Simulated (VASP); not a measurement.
Wanted: the native input for a VASP 6.6.1 run.

```yaml
Task: single point
Functional: PBE
Dispersion: D3(BJ)
Potentials_or_basis: VASP PAW PBE potentials, release 64 (Ta_pv, N)
Cutoff: 520 eV
k_mesh: 12 × 12 × 1
Occupations: gaussian, width 0.1 eV
Spin: no spin polarisation
Dipole_correction: yes
Further_INCAR_settings: ALGO = Normal; EDIFF = 1e-06; NBANDS = 36; NELMDL = -8
```

The structure of Ta2N lies in POSCAR:

```
Ta2N
1.0
    3.0708588097      0.0000000000      0.0000000000
   -1.5354294049      2.6594417407      0.0000000000
    0.0000000000      0.0000000000     22.2140388663
Ta N
4 2
Direct
    0.3333333333      0.6666666667      0.3119630656
    0.6666666667      0.3333333333      0.2025745983
    0.6666666667      0.5000000000      0.5420714705
    0.3333333333      0.8333333333      0.4326818741
    0.0000000000      0.0000000000      0.2569947471
    1.0000000000      1.1666666667      0.4876503398
```

This cell differs from its parent crystal: layers slid over each other, then relaxed in part.

One way to write it, as run:

INCAR

```
ALGO = Normal ; DIPOL = 0.5 0.5 0.372
EDIFF = 1E-6 ; ENCUT = 520
GGA = PE ; GGA_COMPAT = False
IDIPOL = 3 ; ISIF = 2
ISMEAR = 0 ; IVDW = 12
LASPH = True ; LCHARG = False
LDIPOL = True ; LREAL = False
LWAVE = False ; NBANDS = 36
NELM = 120 ; NELMDL = -8
PREC = Accurate ; SIGMA = 0.1
```

KPOINTS

```
k-points
0
Gamma
  12 12 1
```

Potentials or basis: VASP PAW PBE potentials, release 64 (Ta_pv, N).

The run is started by

```console
$ cat potpaw_PBE.64/Ta_pv/POTCAR potpaw_PBE.64/N/POTCAR > POTCAR
$ mpirun -np 1 vasp_std > vasp.out
```

It gave:

```yaml
Largest_force: 1.017 eV/Å
Band_gap_on_the_k_mesh: zero (bands 27 and 28 overlap by 1.17 eV)
Dispersion_energy_per_atom: -0.387 eV
```

Caveat: the cell differs from its parent crystal (layers slid over each other, then relaxed in part); spin-orbit coupling is left out, which moves the levels of the heavy elements.

Wall time 9.9 min on 1 thread of Oxide Virtual Turin-like Processor (shared host), peak memory 0.4 GiB.
